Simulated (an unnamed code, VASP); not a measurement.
## Si: VASP beside the unnamed code

```
Si
1.0
     3.87500    0.00000    0.00000
    -1.93750    3.35585    0.00000
     0.00000    0.00000   28.00000
Si
2
Direct
  0.33333 0.66667 0.51530
  0.66667 0.33333 0.48470
```

Alike in both runs: task single point; functional PBE; k mesh 15 × 15 × 1; occupations gaussian, width 0.1 eV; no spin polarisation.

|  | VASP | unnamed code |
| --- | --- | --- |
| version | VASP 6.6.1 | unnamed code |
| potentials or method | VASP PAW PBE potentials, release 64 (Si) | scalar-relativistic, plane waves, PAW |
| plane-wave cutoff (eV) | 520 | 420 |
| valence electrons in the cell | 8 | 8 |

```tsv
	VASP	unnamed code	unnamed code less VASP
gap on the k mesh at the Fermi level (eV)	none	none	-
rms of the force components (eV/Å)	0.888	0.883	-0.0045
```

Atom by atom the forces differ by 0.005 eV/Å (rms over components). A gap of «none» marks a metal or a gap that the smearing closes.

Time and hardware:

- unnamed code: 5.9 s of wall time on 1 thread of an Arm Neoverse V1, started by `dft run input.yaml --threads 1 --pin off --max-ram 3072MiB --backend cpu --events-out ev --progress --plain --runs-dir out`.

Each time is that of a single run on a shared host, so it is rough. A run may also have computed things that aren't shown. The unnamed code was a development build.
